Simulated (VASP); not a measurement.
Write the native input for VASP 6.6.1 that does the following.

* Task: single point
* Functional: LDA
* Potentials or basis: VASP PAW LDA potentials, release 64 (Ta_pv, N)
* Cutoff: 600 eV
* k mesh: 8 × 8 × 8
* Occupations: gaussian, width 0.1 eV
* Spin: no spin polarisation
* Dipole correction: no
* Further INCAR settings: ALGO = Normal; EDIFF = 1e-06; NBANDS = 15

The structure of TaN lies in POSCAR:

```
TaN
1.0
    0.0000000000      2.2113230000      2.2113230000
    2.2113230000      0.0000000000      2.2113230000
    2.2113230000      2.2113230000      0.0000000000
Ta N
1 1
Direct
    0.5000000000      0.5000000000      0.5000000000
    0.0000000000      0.0000000000      0.0000000000
```

The input as run:

INCAR

```
ALGO     = Normal         # electronic algorithm
EDIFF    = 1E-6           # SCF threshold, eV
ENCUT    = 600            # plane-wave cutoff, eV
GGA_COMPAT= F            
ISIF     = 2              # what is computed and relaxed
ISMEAR   = 0              # smearing method
LASPH    = T              # aspherical terms in the spheres
LCHARG   = F              # write CHGCAR
LREAL    = F              # projectors in reciprocal space
LWAVE    = F              # write WAVECAR
NBANDS   = 15             # bands
NELM     = 120            # most SCF steps
PREC     = Accurate       # precision mode
SIGMA    = 0.1            # smearing width, eV
```

KPOINTS

```
k-points
0
Gamma
  8 8 8
```

Potentials or basis: VASP PAW LDA potentials, release 64 (Ta_pv, N).

Command:

```bash
$ cat potpaw_LDA.64/Ta_pv/POTCAR potpaw_LDA.64/N/POTCAR > POTCAR
$ mpirun -np 1 vasp_std > vasp.out
```

Results of the run:

```json
{
  "Pressure": "-15.3 GPa",
  "Band gap on the k mesh": "zero (bands 8 and 9 overlap by 3.91 eV)"
}
```

Caveat: the cell stands under tension; spin-orbit coupling is left out, which moves the levels of the heavy elements.

It took 12 s on 1 thread of Intel Xeon 8481C, on a shared host, peak memory 0.15 GiB.
